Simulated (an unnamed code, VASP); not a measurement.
Na2BrF: VASP beside the unnamed code

```
F Br Na
1.0
     1.89858    1.09615    6.18910
    -1.89858    1.09615    6.18910
     0.00000   -2.19230    6.18910
F Br Na
1 1 2
Cartesian
  1.8986 1.0961 6.1891
  0.0000 0.0000 9.2836
  0.0000 0.0000 4.9637
  0.0000 0.0000 13.6036
```

Alike in both runs: task single point; functional r2SCAN; k mesh 6 × 6 × 6; no spin polarisation.

|  | VASP | unnamed code |
| --- | --- | --- |
| version | VASP 6.6.1 | unnamed code |
| potentials or method | VASP PAW PBE potentials, release 64 (F, Br, Na_pv) | plane waves, PAW |
| plane-wave cutoff (eV) | 520 | 500 |
| occupations | gaussian, width 0.01 eV | fixed |
| valence electrons in the cell | 28 | 32 |

```csv
,VASP,unnamed code,unnamed code less VASP
gap on the k mesh at the Fermi level (eV),3.77,3.75,-0.026
pressure (GPa),-1.2,-0.9,+0.28
rms of the force components (eV/Å),0.022,0.015,-0.0070
```

VASP's potentials were made for PBE, not for r2SCAN. Atom by atom the forces differ by 0.007 eV/Å (rms over components). VASP's potentials hold 28 valence electrons a cell and the unnamed code's 32, so a difference there can come from the potentials and not from the codes.

Run times:

- unnamed code: 1.7 s of wall time on 2 threads of an AMD EPYC 9R45 (Zen 5), started by `dft run input.yaml --threads 2 --pin off --max-ram 2764MiB --backend cpu --events-out ev --progress --plain --runs-dir out`.

Each run was timed once on a shared host, so it is rough. A run may also have computed things that aren't shown. The unnamed code was a development build.
